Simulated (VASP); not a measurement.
# NaZr (Pm-3m) in VASP: a series of runs

Runs on NaZr. Level: PBE. Tasks: single point, relaxation of cell and atoms.

All numbers are computed with VASP 6.6.1; they aren't measurements. Logs are shortened: lines on timing, memory, paths and dates and some standing lists are left out, and cuts for length are marked.

## Step 1: The cell of the first run

It takes space group Pm-3m (No. 221, cubic). The conventional cell has a = 3.663 Å, b = 3.663 Å, c = 3.663 Å, α = 90.00°, β = 90.00°, γ = 90.00°. Na (site symmetry m-3m) has 8 Zr at 3.17 Å and 6 Na at 3.66 Å within 4.2 Å. Zr (site symmetry m-3m) has 8 Na at 3.17 Å and 6 Zr at 3.66 Å within 4.2 Å.

The cell was generated, and may not be a known phase.

## Step 2: Single point, PBE, collinear spin

INCAR

```
SYSTEM = NaZr
PREC = Accurate
ENCUT = 520
EDIFF = 1E-6
ISMEAR = 0
SIGMA = 0.1
LREAL = .FALSE.
LASPH = .TRUE.
NELM = 150
ALGO = Fast
ISIF = 2
LWAVE = .FALSE.
LCHARG = .FALSE.
ISPIN = 2
MAGMOM = 0 1
LORBIT = 11
LMAXMIX = 4
GGA = PE
NBANDS = 20
```

KPOINTS

```
regular mesh
0
G
  6 6 6
  0 0 0
```

POSCAR

```
NaZr
1.0
    3.6628966707      0.0000000000      0.0000000000
    0.0000000000      3.6628966707      0.0000000000
    0.0000000000      0.0000000000      3.6628966707
Na Zr
1 1
Direct
    0.5000000000      0.5000000000      0.5000000000
    0.0000000000      0.0000000000      0.0000000000
```

Potentials or basis: VASP PAW PBE potentials, release 64 (Na_pv, Zr_sv).

On the command line:

```sh
cat potpaw_PBE.64/Na_pv/POTCAR potpaw_PBE.64/Zr_sv/POTCAR > POTCAR
mpirun -np 1 vasp_std > vasp.out
```

OUTCAR:

```text
SYSTEM = NaZr
   PREC = Accurate
   ENCUT = 520
   EDIFF = 1E-6
   ISMEAR = 0
   LREAL = .FALSE.
   LASPH = .TRUE.
   NELM = 150
   ISIF = 2
   ISPIN = 2
   LORBIT = 11
   GGA = PE

 ion  position               nearest neighbor table
   1  0.500  0.500  0.500-   2 3.17   2 3.17   2 3.17   2 3.17   2 3.17   2 3.17   2 3.17   2 3.17

   2  0.000  0.000  0.000-   1 3.17   1 3.17   1 3.17   1 3.17   1 3.17   1 3.17   1 3.17   1 3.17

  LATTYP: Found a simple cubic cell.
 ALAT       =     3.6628966707

  Lattice vectors:

 A1 = (   3.6628966707,   0.0000000000,   0.0000000000)
 A2 = (   0.0000000000,   3.6628966707,   0.0000000000)
 A3 = (   0.0000000000,   0.0000000000,   3.6628966707)

Analysis of symmetry for initial positions (statically):
=====================================================================
 Subroutine PRICEL returns:
 Original cell was already a primitive cell.

 Routine SETGRP: Setting up the symmetry group for a
 simple cubic supercell.

 Subroutine GETGRP returns: Found 48 space group operations
 (whereof 48 operations were pure point group operations)
 out of a pool of 48 trial point group operations.

The static configuration has the point symmetry O_h .

Analysis of symmetry for dynamics (positions and initial velocities):
=====================================================================
 Subroutine PRICEL returns:
 Original cell was already a primitive cell.

 Routine SETGRP: Setting up the symmetry group for a
 simple cubic supercell.

 Subroutine GETGRP returns: Found 48 space group operations
 (whereof 48 operations were pure point group operations)
 out of a pool of 48 trial point group operations.

The dynamic configuration has the point symmetry O_h .

Analysis of structural, dynamic, and magnetic symmetry:
=====================================================================
 Subroutine PRICEL returns:
 Original cell was already a primitive cell.

 Routine SETGRP: Setting up the symmetry group for a
 simple cubic supercell.

 Subroutine GETGRP returns: Found 48 space group operations
 (whereof 48 operations were pure point group operations)
 out of a pool of 48 trial point group operations.

The overall configuration has the point symmetry O_h .

 Subroutine INISYM returns: Found 48 space group operations
 (whereof 48 operations are pure point group operations),
 and found     1 'primitive' translations

----------------------------------------------------------------------------------------

                                     Primitive cell

  volume of cell :      49.1444

  direct lattice vectors                    reciprocal lattice vectors
     3.662896671  0.000000000  0.000000000     0.273007974  0.000000000  0.000000000
     0.000000000  3.662896671  0.000000000     0.000000000  0.273007974  0.000000000
     0.000000000  0.000000000  3.662896671     0.000000000  0.000000000  0.273007974

  length of vectors
     3.662896671  3.662896671  3.662896671     0.273007974  0.273007974  0.273007974

  position of ions in fractional coordinates (direct lattice)
     0.500000000  0.500000000  0.500000000
     0.000000000  0.000000000  0.000000000

  ion indices of the primitive-cell ions
   primitive index   ion index
                 1           1
                 2           2

----------------------------------------------------------------------------------------

 KPOINTS: regular mesh

Automatic generation of k-mesh.
 Grid dimensions read from file:
 generate k-points for:    6    6    6

 Generating k-lattice:

  Cartesian coordinates                     Fractional coordinates (reciprocal lattice)
     0.045501329  0.000000000  0.000000000     0.166666667  0.000000000  0.000000000
     0.000000000  0.045501329  0.000000000     0.000000000  0.166666667  0.000000000
     0.000000000  0.000000000  0.045501329     0.000000000  0.000000000  0.166666667

  Length of vectors
     0.045501329  0.045501329  0.045501329

  Shift w.r.t. Gamma in fractional coordinates (k-lattice)
     0.000000000  0.000000000  0.000000000

 Subroutine IBZKPT returns following result:
 ===========================================

 Found     20 irreducible k-points:

 Following reciprocal coordinates:
            Coordinates               Weight
  0.000000  0.000000  0.000000      1.000000
  0.166667  0.000000  0.000000      6.000000
  0.333333  0.000000  0.000000      6.000000
  0.500000  0.000000  0.000000      3.000000
  0.166667  0.166667  0.000000     12.000000
  0.333333  0.166667  0.000000     24.000000
[... 12 lines left out ...]
  0.500000  0.500000  0.333333      6.000000
  0.500000  0.500000  0.500000      1.000000
   k-points           NKPTS =     20   k-points in BZ     NKDIM =     20   number of bands    NBANDS=     20
   number of dos      NEDOS =    301   number of ions     NIONS =      2
   total plane-waves  NPLWV =  21952
   dimension x,y,z NGX =    28 NGY =   28 NGZ =   28
   dimension x,y,z NGXF=    56 NGYF=   56 NGZF=   56
   ions per type =               1   1
   NGX,Y,Z   is equivalent  to a cutoff of  12.71, 12.71, 12.71 a.u.
   NGXF,Y,Z  is equivalent  to a cutoff of  25.42, 25.42, 25.42 a.u.
 SYSTEM =  NaZr
   PREC   = accura    normal or accurate (medium, high low for compatibility)
   ISTART =      0    job   : 0-new  1-cont  2-samecut
   ICHARG =      2    charge: 1-file 2-atom 10-const
   ISPIN  =      2    spin polarized calculation?
   LNONCOLLINEAR =      F non collinear calculations
   LSORBIT =      F    spin-orbit coupling
   LASPH  =      T    aspherical Exc in radial PAW
   ENCUT  =  520.0 eV  38.22 Ry    6.18 a.u.   6.81  6.81  6.81*2*pi/ulx,y,z
   NELM   =    150;   NELMIN=  2; NELMDL= -5     # of ELM steps
   EDIFF  = 0.1E-05   stopping-criterion for ELM
   LREAL  =      F    real-space projection
   EDIFFG = 0.1E-04   stopping-criterion for IOM
   NSW    =      0    number of steps for IOM
   IBRION =     -1    ionic relax: 0-MD 1-quasi-New 2-CG
   NFREE  =      0    steps in history (QN), initial steepest desc. (CG)
   ISIF   =      2    stress and relaxation
   ISYM   =      2    0-nonsym 1-usesym 2-fastsym
   POTIM  = 0.5000    time-step for ionic-motion
   TEBEG  =    0.0;   TEEND  =   0.0 temperature during run
   PSTRESS=    0.0 pullay stress
   NELECT =      19.0000    total number of electrons
   NUPDOWN=      -1.0000    fix difference up-down
   EMIN   =  10.00;   EMAX   =-10.00  energy-range for DOS
   EFERMI =   0.00;   METHOD = LEGACY
   ISMEAR =     0;   SIGMA  =   0.10  broadening in eV -4-tet -1-fermi 0-gaus
   EFERMI_NEDOS =   21; number of points for ismear=-14 and -15
   IALGO  =     68    algorithm
   IMIX   =      4    mixing-type and parameters
     AMIX     =   0.40;   BMIX     =  1.00
     AMIX_MAG =   1.60;   BMIX_MAG =  1.00
  volume/ion in A,a.u.               =      24.57       165.82
  Fermi-wavevector in a.u.,A,eV,Ry     =   1.192618  2.253721 19.352080  1.422338
  Thomas-Fermi vector in A             =   2.328652
   LORBIT       =     11    0 simple, 1 ext, 2 COOP (PROOUT), +10 PAW based schemes
   GGA     = PE    functional components
   LHFCALC =     F    Hartree Fock is set to
   AEXX    =    0.0000 exact exchange contribution
   IVDW    =     0    specifies the selected vdW correction
   LEPSILON=     F    determine dielectric tensor
   LRPA    =     F    only Hartree local field effects (RPA)
 spin polarized calculation
 RMM-DIIS sequential band-by-band and
 Gauss-broadening in eV      SIGMA  =   0.10
  energy-cutoff  :      520.00
  volume of cell :       49.14
 maximum number of plane-waves:      1357
 NGX is ok and might be reduce to    28

 number of electron      19.0000016 magnetization       0.0040092

 Free energy of the ion-electron system (eV)
  ---------------------------------------------------
  ext. energy  EPLUGINS =         0.00000000
  ---------------------------------------------------
  free energy    TOTEN  =        -7.96870188 eV

  energy without entropy =       -7.95776136  energy(sigma->0) =       -7.96323162

 E-fermi :   4.5983     XC(G=0):  -9.4119

 val. band max:        4.5927670986   @ k =   0.5000   0.1667   0.0000
 cond. band min:       4.8049928226   @ k =   0.5000   0.1667   0.1667
 fundamental gap:      0.2122257239
 Fermi energy:         4.5982941775

 spin component 1

 k-point     1 :       0.0000    0.0000    0.0000
  band No.  band energies     occupation
      1     -44.6767      1.00000
      2     -22.6009      1.00000
      3     -22.6009      1.00000
      4     -22.6009      1.00000
      5     -18.5683      1.00000
      6     -18.5683      1.00000
[... 12 lines left out ...]
     19      17.7055      0.00000
     20      18.9611      0.00000
[... 415 lines left out ...]
 k-point    20 :       0.5000    0.5000    0.5000
  band No.  band energies     occupation
      1     -44.6524      1.00000
      2     -22.7049      1.00000
      3     -22.7049      1.00000
      4     -22.7049      1.00000
      5     -18.5976      1.00000
      6     -18.5976      1.00000
[... 12 lines left out ...]
     19      14.1405      0.00000
     20      14.1405      0.00000
 Fermi energy:         4.5982941775

 spin component 2

 k-point     1 :       0.0000    0.0000    0.0000
  band No.  band energies     occupation
      1     -44.6752      1.00000
      2     -22.5992      1.00000
      3     -22.5992      1.00000
      4     -22.5992      1.00000
      5     -18.5683      1.00000
      6     -18.5683      1.00000
[... 12 lines left out ...]
     19      17.7047      0.00000
     20      18.9628      0.00000
[... 415 lines left out ...]
 k-point    20 :       0.5000    0.5000    0.5000
  band No.  band energies     occupation
      1     -44.6510      1.00000
      2     -22.7032      1.00000
      3     -22.7032      1.00000
      4     -22.7032      1.00000
      5     -18.5976      1.00000
      6     -18.5976      1.00000
[... 12 lines left out ...]
     19      14.1407      0.00000
     20      14.1407      0.00000

------------------------ aborting loop because EDIFF is reached ----------------------------------------

  FORCE on cell =-STRESS in cart. coord.  units (eV):
  Direction    XX          YY          ZZ          XY          YZ          ZX
  --------------------------------------------------------------------------------------
  -------------------------------------------------------------------------------------
  Total       -0.1001811     -0.1001811     -0.1001811      0.0000000      0.0000000      0.0000000
  in kB       -3.2660481     -3.2660481     -3.2660481      0.0000000      0.0000000      0.0000000
  external PRESSURE =      -3.2660481 kB  Pullay stress =       0.0000000 kB

 VOLUME and BASIS-vectors are now :
 -----------------------------------------------------------------------------
  energy-cutoff  :      520.00
  volume of cell :       49.14
      direct lattice vectors                 reciprocal lattice vectors
     3.662896671  0.000000000  0.000000000     0.273007974  0.000000000  0.000000000
     0.000000000  3.662896671  0.000000000     0.000000000  0.273007974  0.000000000
     0.000000000  0.000000000  3.662896671     0.000000000  0.000000000  0.273007974

 POSITION                                       TOTAL-FORCE (eV/Angst)
 -----------------------------------------------------------------------------------
      1.83145      1.83145      1.83145         0.000000      0.000000      0.000000
      0.00000      0.00000      0.00000         0.000000      0.000000      0.000000
 -----------------------------------------------------------------------------------
    total drift:                                0.000000      0.000000      0.000000

  FREE ENERGIE OF THE ION-ELECTRON SYSTEM (eV)
  ---------------------------------------------------
  free  energy   TOTEN  =        -7.9687018790 eV

  energy  without entropy=       -7.9577613644  energy(sigma->0) =       -7.96323162

 total charge

# of ion       s       p       d       tot
------------------------------------------
    1        0.157   6.007   0.000   6.165
    2        2.209   5.920   1.540   9.668
--------------------------------------------------
tot          2.366  11.927   1.540  15.833

 magnetization (x)

# of ion       s       p       d       tot
------------------------------------------
    1       -0.000  -0.000   0.000  -0.000
    2        0.000   0.000   0.002   0.002
--------------------------------------------------
tot          0.000   0.000   0.002   0.002
```

Run time: 53 s. Hardware: 1 thread of Intel Xeon Platinum 8259CL at 2.50GHz (Skylake/Cascade Lake), shared host; peak memory 0.18 GiB.

Results:

```yaml
Free_energy: -7.9687 eV
Pressure: -0.3 GPa
Net_moment: 0.00 μB per cell
Valence_electrons_inside_the_program's_atomic_spheres: Na 6.17; Zr 9.67
```

[end of part 1 of 2]
